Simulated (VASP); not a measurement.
# Mn (P6_3/mmc) in VASP: a series of runs

Mn is run at these levels: PBEsol; tasks: relaxation of cell and atoms, single point.

All numbers are computed with VASP 6.6.1; they aren't measurements. Logs are shortened: lines on timing, memory, paths and dates and some standing lists are left out, and cuts for length are marked.

### Step 1. The cell of the first run

The structure is hexagonal, space group P6_3/mmc (No. 194). The conventional cell has a = 2.552 Å, b = 2.552 Å, c = 4.167 Å, α = 90.00°, β = 90.00°, γ = 120.00°. Mn (site symmetry -6m2) has 12 Mn at 2.55 Å within 3.4 Å.

This isn't the form of Mn at room conditions, which is a 58-atom cubic cell.

### Step 2. Relaxation of cell and atoms, PBEsol

INCAR

```
SYSTEM = Mn
  PREC = Accurate
  ENCUT = 600
  EDIFF = 1E-7
  ISMEAR = -1
  SIGMA = 0.1
  LREAL = .FALSE.
  LASPH = .TRUE.
  NELM = 100
  ALGO = Normal
  ISIF = 3
  LWAVE = .FALSE.
  LCHARG = .FALSE.
  GGA = PS
  IBRION = 2
  NSW = 80
  EDIFFG = -0.01
```

KPOINTS

```
Automatic mesh
0
G
  14 14 8
  0 0 0
```

POSCAR

```
Mn
1.0
    2.5517868831      0.0000000000      0.0000000000
   -1.2758934415      2.2099122658      0.0000000000
    0.0000000000      0.0000000000      4.1670679801
Mn
2
Direct
    0.3333333333      0.6666666667      0.2500000000
    0.6666666667      0.3333333333      0.7500000000
```

Potentials or basis: VASP PAW PBE potentials, release 64 (Mn_pv).

On the command line:

```
> cat potpaw_PBE.64/Mn_pv/POTCAR > POTCAR
> mpirun -np 1 vasp_std > vasp.out
```

OUTCAR:

```text
SYSTEM = Mn
   PREC = Accurate
   ENCUT = 600
   EDIFF = 1E-7
   ISMEAR = -1
   LREAL = .FALSE.
   LASPH = .TRUE.
   NELM = 100
   ISIF = 3
   GGA = PS
   IBRION = 2
   NSW = 80
   EDIFFG = -0.01

 ion  position               nearest neighbor table
   1  0.333  0.667  0.250-   2 2.55   2 2.55   2 2.55   2 2.55   2 2.55   2 2.55
   2  0.667  0.333  0.750-   1 2.55   1 2.55   1 2.55   1 2.55   1 2.55   1 2.55

  LATTYP: Found a hexagonal cell.
 ALAT       =     2.5517868831
 C/A-ratio  =     1.6330000000

  Lattice vectors:

 A1 = (   2.5517868831,   0.0000000000,   0.0000000000)
 A2 = (  -1.2758934415,   2.2099122658,   0.0000000000)
 A3 = (   0.0000000000,   0.0000000000,   4.1670679801)

Analysis of symmetry for initial positions (statically):
=====================================================================
 Subroutine PRICEL returns:
 Original cell was already a primitive cell.

 Routine SETGRP: Setting up the symmetry group for a
 hexagonal supercell.

 Subroutine GETGRP returns: Found 24 space group operations
 (whereof 12 operations were pure point group operations)
 out of a pool of 24 trial point group operations.

The static configuration has the point symmetry D_3d.
 The point group associated with its full space group is D_6h.

Analysis of symmetry for dynamics (positions and initial velocities):
=====================================================================
 Subroutine PRICEL returns:
 Original cell was already a primitive cell.

 Routine SETGRP: Setting up the symmetry group for a
 hexagonal supercell.

 Subroutine GETGRP returns: Found 24 space group operations
 (whereof 12 operations were pure point group operations)
 out of a pool of 24 trial point group operations.

The dynamic configuration has the point symmetry D_3d.
 The point group associated with its full space group is D_6h.

 Subroutine INISYM returns: Found 24 space group operations
 (whereof 12 operations are pure point group operations),
 and found     1 'primitive' translations

----------------------------------------------------------------------------------------

                                     Primitive cell

  volume of cell :      23.4990

  direct lattice vectors                    reciprocal lattice vectors
     2.551786883  0.000000000  0.000000000     0.391882256  0.226253326  0.000000000
    -1.275893442  2.209912266  0.000000000     0.000000000  0.452506652  0.000000000
     0.000000000  0.000000000  4.167067980     0.000000000  0.000000000  0.239976887

  length of vectors
     2.551786883  2.551786883  4.167067980     0.452506652  0.452506652  0.239976887

  position of ions in fractional coordinates (direct lattice)
     0.333333333  0.666666667  0.250000000
     0.666666667  0.333333333  0.750000000

  ion indices of the primitive-cell ions
   primitive index   ion index
                 1           1
                 2           2

----------------------------------------------------------------------------------------

 KPOINTS: Automatic mesh

Automatic generation of k-mesh.
 Grid dimensions read from file:
 generate k-points for:   14   14    8

 Generating k-lattice:

  Cartesian coordinates                     Fractional coordinates (reciprocal lattice)
     0.027991590  0.016160952  0.000000000     0.071428571 -0.000000000  0.000000000
     0.000000000  0.032321904  0.000000000     0.000000000  0.071428571  0.000000000
     0.000000000  0.000000000  0.029997111     0.000000000  0.000000000  0.125000000

  Length of vectors
     0.032321904  0.032321904  0.029997111

  Shift w.r.t. Gamma in fractional coordinates (k-lattice)
     0.000000000  0.000000000  0.000000000

 Subroutine IBZKPT returns following result:
 ===========================================

 Found    120 irreducible k-points:

 Following reciprocal coordinates:
            Coordinates               Weight
  0.000000  0.000000  0.000000      1.000000
  0.071429  0.000000  0.000000      6.000000
  0.142857  0.000000  0.000000      6.000000
  0.214286  0.000000  0.000000      6.000000
  0.285714  0.000000  0.000000      6.000000
  0.357143  0.000000  0.000000      6.000000
[... 16 lines left out ...]
  0.285714  0.285714  0.000000      6.000000
  0.357143  0.285714  0.000000      6.000000
 [... further k-points ...]
   k-points           NKPTS =    120   k-points in BZ     NKDIM =    120   number of bands    NBANDS=     17
   number of dos      NEDOS =    301   number of ions     NIONS =      2
   total plane-waves  NPLWV =  14400
   dimension x,y,z NGX =    20 NGY =   20 NGZ =   36
   dimension x,y,z NGXF=    40 NGYF=   40 NGZF=   72
   ions per type =               2
   NGX,Y,Z   is equivalent  to a cutoff of  13.03, 13.03, 14.36 a.u.
   NGXF,Y,Z  is equivalent  to a cutoff of  26.06, 26.06, 28.72 a.u.
 SYSTEM =  Mn
   PREC   = accura    normal or accurate (medium, high low for compatibility)
   ISTART =      0    job   : 0-new  1-cont  2-samecut
   ICHARG =      2    charge: 1-file 2-atom 10-const
   ISPIN  =      1    spin polarized calculation?
   LNONCOLLINEAR =      F non collinear calculations
   LSORBIT =      F    spin-orbit coupling
   LASPH  =      T    aspherical Exc in radial PAW
   ENCUT  =  600.0 eV  44.10 Ry    6.64 a.u.   5.10  5.10  8.32*2*pi/ulx,y,z
   NELM   =    100;   NELMIN=  2; NELMDL= -5     # of ELM steps
   EDIFF  = 0.1E-06   stopping-criterion for ELM
   LREAL  =      F    real-space projection
   EDIFFG = -.1E-01   stopping-criterion for IOM
   NSW    =     80    number of steps for IOM
   IBRION =      2    ionic relax: 0-MD 1-quasi-New 2-CG
   NFREE  =      1    steps in history (QN), initial steepest desc. (CG)
   ISIF   =      3    stress and relaxation
   ISYM   =      2    0-nonsym 1-usesym 2-fastsym
   POTIM  = 0.5000    time-step for ionic-motion
   TEBEG  =    0.0;   TEEND  =   0.0 temperature during run
   PSTRESS=    0.0 pullay stress
   NELECT =      26.0000    total number of electrons
   NUPDOWN=      -1.0000    fix difference up-down
   EMIN   =  10.00;   EMAX   =-10.00  energy-range for DOS
   EFERMI =   0.00;   METHOD = LEGACY
   ISMEAR =    -1;   SIGMA  =   0.10  broadening in eV -4-tet -1-fermi 0-gaus
   EFERMI_NEDOS =   21; number of points for ismear=-14 and -15
   IALGO  =     38    algorithm
   IMIX   =      4    mixing-type and parameters
     AMIX     =   0.40;   BMIX     =  1.00
     AMIX_MAG =   1.60;   BMIX_MAG =  1.00
  volume/ion in A,a.u.               =      11.75        79.29
  Fermi-wavevector in a.u.,A,eV,Ry     =   1.693230  3.199741 39.008279  2.867028
  Thomas-Fermi vector in A             =   2.774673
   LORBIT       =      0    0 simple, 1 ext, 2 COOP (PROOUT), +10 PAW based schemes
   GGA     = PS    functional components
   LHFCALC =     F    Hartree Fock is set to
   AEXX    =    0.0000 exact exchange contribution
   IVDW    =     0    specifies the selected vdW correction
   LEPSILON=     F    determine dielectric tensor
   LRPA    =     F    only Hartree local field effects (RPA)
 conjugate gradient relaxation of ions
 non-spin polarized calculation
  energy-cutoff  :      600.00
  volume of cell :       23.50
 maximum number of plane-waves:       797
   NGX = 11   NGY = 11   NGZ = 17

--------------------------------------- Ionic step        1  -------------------------------------------

 number of electron      25.9999991 magnetization

 Free energy of the ion-electron system (eV)
  ---------------------------------------------------
  ext. energy  EPLUGINS =         0.00000000
  ---------------------------------------------------
  free energy    TOTEN  =       -19.16229454 eV

  energy without entropy =      -19.05532971  energy(sigma->0) =      -19.10881212

 E-fermi :   9.0074     XC(G=0): -13.6509

 val. band max:        9.0046623157   @ k =   0.3571   0.2143   0.3750
 cond. band min:       9.0088508904   @ k =   0.2857   0.2857   0.5000
 fundamental gap:      0.0041885747
 Fermi energy:         9.0073508465

 k-point     1 :       0.0000    0.0000    0.0000
  band No.  band energies     occupation
      1     -38.9940      2.00000
      2     -38.4963      2.00000
      3     -38.4963      2.00000
      4     -38.4231      2.00000
      5     -38.4200      2.00000
      6     -38.4200      2.00000
[... 9 lines left out ...]
     16       9.5164      0.01223
     17      10.4167      0.00000
[... 443 lines left out ...]
      1     -38.8525      2.00000
      2     -38.7665      2.00000
      3     -38.7559      2.00000
      4     -38.6630      2.00000
      5     -38.6592      2.00000
      6     -38.6173      2.00000
[... 9 lines left out ...]
     16      10.4025      0.00000
     17      14.5312      0.00000

 [... further k-points ...]

------------------------ aborting loop because EDIFF is reached ----------------------------------------

  FORCE on cell =-STRESS in cart. coord.  units (eV):
  Direction    XX          YY          ZZ          XY          YZ          ZX
  --------------------------------------------------------------------------------------
  -------------------------------------------------------------------------------------
  Total       -4.2361273     -4.2361273     -4.6660744     -0.0000000     -0.0000000      0.0000000
  in kB     -288.8215330   -288.8215330   -318.1355663     -0.0000000     -0.0000000      0.0000000
  external PRESSURE =    -298.5928774 kB  Pullay stress =       0.0000000 kB
[... 273 lines left out ...]
  energy  without entropy=      -19.3738267167  energy(sigma->0) =      -19.41835417

--------------------------------------- Ionic step        9  -------------------------------------------

 number of electron      26.0000001 magnetization

 Free energy of the ion-electron system (eV)
  ---------------------------------------------------
  ext. energy  EPLUGINS =         0.00000000
  ---------------------------------------------------
  free energy    TOTEN  =       -19.46290745 eV

  energy without entropy =      -19.37399992  energy(sigma->0) =      -19.41845369

 E-fermi :  10.7744     XC(G=0): -14.4336

 val. band max:       10.7541171163   @ k =   0.2857   0.2143   0.5000
 cond. band min:      10.7815787297   @ k =   0.2857   0.2857   0.5000
 fundamental gap:      0.0274616134
 Fermi energy:        10.7744457448

 k-point     1 :       0.0000    0.0000    0.0000
  band No.  band energies     occupation
      1     -37.4158      2.00000
      2     -36.6597      2.00000
      3     -36.6597      2.00000
      4     -36.5390      2.00000
      5     -36.5390      2.00000
      6     -36.5184      2.00000
[... 9 lines left out ...]
     16      11.5953      0.00054
     17      12.4820      0.00000
[... 443 lines left out ...]
      1     -37.1938      2.00000
      2     -37.0540      2.00000
      3     -37.0423      2.00000
      4     -36.8991      2.00000
      5     -36.8852      2.00000
      6     -36.8274      2.00000
[... 9 lines left out ...]
     16      12.5313      0.00000
     17      17.0633      0.00000

 [... further k-points ...]

------------------------ aborting loop because EDIFF is reached ----------------------------------------

  FORCE on cell =-STRESS in cart. coord.  units (eV):
  Direction    XX          YY          ZZ          XY          YZ          ZX
  --------------------------------------------------------------------------------------
  -------------------------------------------------------------------------------------
  Total        0.0000295      0.0000295     -0.0006499      0.0000000     -0.0000000      0.0000000
  in kB        0.0022911      0.0022911     -0.0504264      0.0000000     -0.0000000      0.0000000
  external PRESSURE =      -0.0152814 kB  Pullay stress =       0.0000000 kB
[... 17 lines left out ...]
  FREE ENERGIE OF THE ION-ELECTRON SYSTEM (eV)
  ---------------------------------------------------
  free  energy   TOTEN  =       -19.4629074507 eV

  energy  without entropy=      -19.3739999227  energy(sigma->0) =      -19.41845369

 reached required accuracy - stopping structural energy minimisation
```

Run time: 7.2 min. Hardware: 1 thread of Intel Xeon 8259CL, shared host; peak memory 0.18 GiB.

What came out:

- Free energy: -19.4629 eV
- Relaxed volume: 10.32 Å³/atom
- Relaxed cell: a = 2.453 Å, b = 2.453 Å, c = 3.961 Å, α = 90.00°, β = 90.00°, γ = 120.00°
- Space group after relaxing (to 0.1 Å): P6_3/mmc (No. 194)
- Energy gained by relaxing: 150.3 meV/atom
- Ionic steps: 9
- Pressure after relaxing: 0.0 GPa
- Band gap on the k mesh: zero (bands 13 and 14 overlap by 2.11 eV)

Step by step:
```
step  energy change (eV)  largest force (eV/Å)  pressure (GPa)  volume (Å³)
   1              0.0000                0.0000          -29.86        23.50
   2              0.6968                0.0000          100.17        16.81
   3             -0.2986                0.0000           -2.32        20.81
   4             -0.2998                0.0000           -0.54        20.69
   5             -0.2998                0.0000            0.24        20.63
   6             -0.3006                0.0000            0.23        20.63
   7             -0.3006                0.0000            0.23        20.63
   8             -0.3006                0.0000           -0.35        20.67
   9             -0.3006                0.0000            0.00        20.65
```

Final structure:
```
Mn
1.0
     2.45340    0.00000    0.00000
    -1.22670    2.12471    0.00000
     0.00000    0.00000    3.96129
Mn
2
Direct
  0.33333 0.66667 0.25000
  0.66667 0.33333 0.75000
```

Levels at points of the mesh, in eV from the Fermi level:
| k point | band 11 | band 12 | band 13 | band 14 | band 15 | band 16 |
| --- | --- | --- | --- | --- | --- | --- |
| (0.00, 0.00, 0.00) | -1.01 | -0.51 | -0.51 | 0.04 | 0.04 | 0.82 |
| (0.50, 0.00, 0.00) | -1.24 | -0.97 | -0.42 | 1.92 | 2.09 | 2.15 |
| (0.00, 0.00, 0.50) | -1.10 | -1.10 | -1.10 | -1.10 | 1.26 | 1.26 |
| (0.50, 0.00, 0.50) | 0.19 | 0.19 | 0.91 | 0.91 | 2.06 | 2.06 |

Caveat: the PAW data sets were made with another functional, which shifts forces and pressure a little; the run has no spin polarisation. Spin polarisation is off, so any magnetic state and its effect on volume and gap are missing.

### Step 3. Single point, PBEsol

This run uses another cell than the first one, of 10.33 Å³/atom.

INCAR

```
ALGO = Normal
EDIFF = 1E-6
ENCUT = 520
GGA = PS
ISIF = 2
ISMEAR = -1
LASPH = T
LCHARG = F
LREAL = F
LWAVE = F
NBANDS = 20
NELM = 100
PREC = Accurate
SIGMA = 0.1
```

KPOINTS

```
k-points
0
Gamma
  24 24 13
```

POSCAR

```
Mn
1.0
    2.4535099019      0.0000000000      0.0000000000
   -1.2267549509      2.1248019035      0.0000000000
    0.0000000000      0.0000000000      3.9634435015
Mn
2
Direct
    0.3333333333      0.6666666667      0.2500000000
    0.6666666667      0.3333333333      0.7500000000
```

Potentials or basis: VASP PAW PBE potentials, release 64 (Mn_pv).

On the command line:

```
> cat potpaw_PBE.64/Mn_pv/POTCAR > POTCAR
> mpirun -np 1 vasp_std > vasp.out
```

Run time: 2 min. Hardware: 1 thread of Intel Xeon 8259CL, shared host; peak memory 0.24 GiB.

The run converged. Its results:

```
Free energy            : -19.4593 eV
Pressure               : 0.0 GPa
Band gap on the k mesh : zero (bands 13 and 14 overlap by 2.22 eV)
```

Stress tensor (GPa, compression positive):
```
 0.05  0.00  0.00
 0.00  0.05  0.00
 0.00  0.00 -0.14
```

Levels at points of the mesh, in eV from the Fermi level:
| k point | band 11 | band 12 | band 13 | band 14 | band 15 | band 16 |
| --- | --- | --- | --- | --- | --- | --- |
| (0.00, 0.00, 0.00) | -1.01 | -0.51 | -0.51 | 0.04 | 0.04 | 0.81 |
| (0.50, 0.00, 0.00) | -1.24 | -0.97 | -0.43 | 1.92 | 2.09 | 2.15 |

Caveat: the PAW data sets were made with another functional, which shifts forces and pressure a little; the run has no spin polarisation.
